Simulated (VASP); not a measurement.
# GaSb (I-4m2) in VASP: notebook, part 2 of 2

VASP 6.6.1. The steps go on from the part before.

## Step 3: Single point, LDA

Contents of INCAR:

```
SYSTEM = GaSb
  PREC = Accurate
  ENCUT = 520
  EDIFF = 1E-6
  ISMEAR = 0
  SIGMA = 0.15
  LREAL = .False.
  LASPH = .True.
  NELM = 60
  ALGO = Normal
  ISIF = 2
  LWAVE = .False.
  LCHARG = .False.
  GGA = CA
  NBANDS = 16
```

Contents of KPOINTS:

```
Automatic mesh
0
Gamma
  16 16 16
  0 0 0
```

Contents of POSCAR:

```
GaSb
1.0
   -2.6454500000      2.6454500000      1.4873500000
    2.6454500000     -2.6454500000      1.4873500000
    2.6454500000      2.6454500000     -1.4873500000
Ga Sb
1 1
Direct
    0.2500000000      0.7500000000      0.5000000000
    0.0000000000      0.0000000000      0.0000000000
```

Potentials or basis: VASP PAW LDA potentials, release 64 (Ga_d, Sb).

Run with:

```sh
$ cat potpaw_LDA.64/Ga_d/POTCAR potpaw_LDA.64/Sb/POTCAR > POTCAR
$ mpirun -np 1 vasp_std > vasp.out
```

OUTCAR:

```text
SYSTEM = GaSb
   PREC = Accurate
   ENCUT = 520
   EDIFF = 1E-6
   ISMEAR = 0
   LREAL = .False.
   LASPH = .True.
   NELM = 60
   ISIF = 2
   GGA = CA

 ion  position               nearest neighbor table
   1  0.250  0.750  0.500-   2 2.75   2 2.75   2 2.75   2 2.75
   2  0.000  0.000  0.000-   1 2.75   1 2.75   1 2.75   1 2.75

  LATTYP: Found a body centered tetragonal cell.
 ALAT       =     5.2909000000
 C/A-ratio  =     0.5622294884

  Lattice vectors:

 A1 = (  -2.6454500000,   2.6454500000,   1.4873500000)
 A2 = (   2.6454500000,  -2.6454500000,   1.4873500000)
 A3 = (   2.6454500000,   2.6454500000,  -1.4873500000)

Analysis of symmetry for initial positions (statically):
=====================================================================
 Subroutine PRICEL returns:
 Original cell was already a primitive cell.

 Routine SETGRP: Setting up the symmetry group for a
 body centered tetragonal supercell.

 Subroutine GETGRP returns: Found  8 space group operations
 (whereof  8 operations were pure point group operations)
 out of a pool of 16 trial point group operations.

The static configuration has the point symmetry D_2d.

Analysis of symmetry for dynamics (positions and initial velocities):
=====================================================================
 Subroutine PRICEL returns:
 Original cell was already a primitive cell.

 Routine SETGRP: Setting up the symmetry group for a
 body centered tetragonal supercell.

 Subroutine GETGRP returns: Found  8 space group operations
 (whereof  8 operations were pure point group operations)
 out of a pool of 16 trial point group operations.

The dynamic configuration has the point symmetry D_2d.

 Subroutine INISYM returns: Found  8 space group operations
 (whereof  8 operations are pure point group operations),
 and found     1 'primitive' translations

----------------------------------------------------------------------------------------

[... 111 lines left out ...]
     AMIX     =   0.40;   BMIX     =  1.00
     AMIX_MAG =   1.60;   BMIX_MAG =  1.00
  volume/ion in A,a.u.               =      20.82       140.49
  Fermi-wavevector in a.u.,A,eV,Ry     =   1.237870  2.339234 20.848496  1.532321
  Thomas-Fermi vector in A             =   2.372419
   LORBIT       =      0    0 simple, 1 ext, 2 COOP (PROOUT), +10 PAW based schemes
   GGA     = CA    functional components
   LHFCALC =     F    Hartree Fock is set to
   AEXX    =    0.0000 exact exchange contribution
   IVDW    =     0    specifies the selected vdW correction
   LEPSILON=     F    determine dielectric tensor
   LRPA    =     F    only Hartree local field effects (RPA)
 non-spin polarized calculation
 Gauss-broadening in eV      SIGMA  =   0.15
  energy-cutoff  :      520.00
  volume of cell :       41.64
 maximum number of plane-waves:      1142
 NGX is ok and might be reduce to    30

 number of electron      17.9999997 magnetization

 Free energy of the ion-electron system (eV)
  ---------------------------------------------------
  ext. energy  EPLUGINS =         0.00000000
  ---------------------------------------------------
  free energy    TOTEN  =        -8.33326488 eV

  energy without entropy =       -8.32544091  energy(sigma->0) =       -8.32935289

 E-fermi :   8.1829     XC(G=0): -11.1432

 val. band max:        8.1819757435   @ k =   0.2500   0.0000  -0.0000
 cond. band min:       8.1879159839   @ k =  -0.1875   0.5000   0.1250
 fundamental gap:      0.0059402404
 Fermi energy:         8.1828608194

 k-point     1 :       0.0000    0.0000    0.0000
  band No.  band energies     occupation
      1      -7.0701      2.00000
      2      -6.9558      2.00000
      3      -6.9517      2.00000
      4      -6.8842      2.00000
      5      -6.8842      2.00000
      6      -4.9710      2.00000
[... 433 lines left out ...]
      3      -6.9510      2.00000
      4      -6.8843      2.00000
      5      -6.8836      2.00000
      6      -4.9325      2.00000
[... 8 lines left out ...]
     15      18.6062      0.00000
     16      19.2358      0.00000

 [... further k-points ...]

------------------------ aborting loop because EDIFF is reached ----------------------------------------

  FORCE on cell =-STRESS in cart. coord.  units (eV):
  Direction    XX          YY          ZZ          XY          YZ          ZX
  --------------------------------------------------------------------------------------
  -------------------------------------------------------------------------------------
  Total        1.2750192      1.2750192      1.5745570      0.0000000      0.0000000      0.0000000
  in kB       49.0631035     49.0631035     60.5894056      0.0000000      0.0000000      0.0000000
  external PRESSURE =      52.9052042 kB  Pullay stress =       0.0000000 kB

 VOLUME and BASIS-vectors are now :
 -----------------------------------------------------------------------------
  energy-cutoff  :      520.00
  volume of cell :       41.64
      direct lattice vectors                 reciprocal lattice vectors
    -2.645450000  2.645450000  1.487350000     0.000000000  0.189003761  0.336168353
     2.645450000 -2.645450000  1.487350000     0.189003761  0.000000000  0.336168353
     2.645450000  2.645450000 -1.487350000     0.189003761  0.189003761  0.000000000

 POSITION                                       TOTAL-FORCE (eV/Angst)
 -----------------------------------------------------------------------------------
      2.64545      0.00000      0.74367        -0.000000      0.000000     -0.000000
      0.00000      0.00000      0.00000         0.000000     -0.000000      0.000000
 -----------------------------------------------------------------------------------
    total drift:                                0.000000     -0.000000      0.000000

  FREE ENERGIE OF THE ION-ELECTRON SYSTEM (eV)
  ---------------------------------------------------
  free  energy   TOTEN  =        -8.3332648766 eV

  energy  without entropy=       -8.3254409134  energy(sigma->0) =       -8.32935289
```

OSZICAR:

```text
N       E                     dE             d eps       ncg     rms          rms(c)
DAV:   1     0.839596566629E+02    0.83960E+02   -0.82829E+03 11168   0.155E+03
DAV:   2    -0.219409056673E+01   -0.86154E+02   -0.83147E+02 13032   0.323E+02
DAV:   3    -0.827811289806E+01   -0.60840E+01   -0.60539E+01 13560   0.643E+01
DAV:   4    -0.837900762062E+01   -0.10089E+00   -0.10088E+00 13824   0.911E+00
DAV:   5    -0.838135337140E+01   -0.23458E-02   -0.23457E-02 14256   0.127E+00    0.318E+00
DAV:   6    -0.834587623170E+01    0.35477E-01   -0.43266E-02 14560   0.393E+00    0.180E+00
DAV:   7    -0.833378084448E+01    0.12095E-01   -0.12200E-02 16824   0.138E+00    0.269E-01
DAV:   8    -0.833328074667E+01    0.50010E-03   -0.16420E-03 14944   0.574E-01    0.356E-02
DAV:   9    -0.833326586339E+01    0.14883E-04   -0.65778E-05 13440   0.663E-02    0.185E-02
DAV:  10    -0.833326487657E+01    0.98682E-06   -0.81053E-06 14320   0.238E-02
   1 F= -.83332649E+01 E0= -.83293529E+01  d E =-.782396E-02
```

It took 83 s on 1 thread of Intel Xeon 6975P-C (Granite Rapids), shared host; peak memory 0.34 GiB.

What came out:

| Quantity | Value |
| --- | --- |
| Free energy | -8.3333 eV |
| Pressure | 5.3 GPa |
| Band gap on the k mesh | zero (bands 9 and 10 overlap by 5.34 eV) |

Stress tensor (GPa, compression positive):
```
4.91 0.00 0.00
0.00 4.91 0.00
0.00 0.00 6.06
```

Levels at points of the mesh, in eV from the Fermi level:
| k point | band 7 | band 8 | band 9 | band 10 | band 11 | band 12 |
| --- | --- | --- | --- | --- | --- | --- |
| (0.00, 0.00, 0.00) | -2.87 | -2.38 | -2.38 | 3.10 | 6.33 | 7.68 |
| (0.50, 0.00, 0.00) | -6.32 | -2.61 | -1.69 | -1.42 | 2.23 | 3.56 |
| (0.50, 0.50, 0.00) | -9.04 | -0.15 | 1.66 | 2.27 | 2.35 | 5.53 |
| (0.50, 0.50, 0.50) | -6.52 | -5.90 | -5.90 | 4.35 | 5.69 | 11.55 |

Caveat: the cell stands under pressure; spin-orbit coupling is left out, which moves the levels of the heavy elements.

The gap in the log of VASP goes by the Fermi energy; the results here count the filled bands.